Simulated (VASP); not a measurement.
BaS: single point with PBE

The system is BaS.

```
Ba S
1.0
     0.00000    3.26462    3.26462
     3.26462    0.00000    3.26462
     3.26462    3.26462    0.00000
Ba S
1 1
Direct
  0.00000 0.00000 0.00000
  0.50000 0.50000 0.50000
```

```json
{"Program": "VASP 6.6.1", "Task": "single point", "Functional": "PBE", "Potentials or basis": "VASP PAW PBE potentials, release 64 (Ba_sv, S)", "Cutoff": "500 eV", "k mesh": "4 × 4 × 4", "Occupations": "gaussian, width 0.01 eV", "Spin": "no spin polarisation", "Dipole correction": "no", "Further INCAR settings": "ALGO = Normal; EDIFF = 1e-06; NBANDS = 15"}
```

```yaml
Pressure: -1.3 GPa
Band_gap_on_the_k_mesh: 2.20 eV (least direct gap 2.37 eV)
```

Levels at points of the mesh, in eV from the valence-band top:
| k point | band 4 | band 5 | band 6 | band 7 | band 8 | band 9 | band 10 | band 11 | band 12 | band 13 |
| --- | --- | --- | --- | --- | --- | --- | --- | --- | --- | --- |
| (0.00, 0.00, 0.00) | -11.36 | -10.26 | 0.00 | 0.00 | 0.00 | 3.28 | 3.84 | 3.84 | 3.84 | 4.70 |
| (0.50, 0.00, 0.00) | -11.39 | -9.30 | -1.80 | -0.97 | -0.97 | 5.31 | 5.48 | 6.05 | 6.05 | 8.41 |
| (0.50, 0.50, 0.00) | -11.51 | -10.16 | -0.59 | -0.17 | -0.17 | 2.20 | 5.63 | 5.75 | 7.13 | 7.13 |

It took 7.8 s on 1 thread of Intel(R) Xeon(R) Platinum 8488C (Sapphire Rapids) (shared host), peak memory 0.19 GiB.

Caveat: spin-orbit coupling is left out, which moves the levels of the heavy elements. A k mesh can miss the band edges.
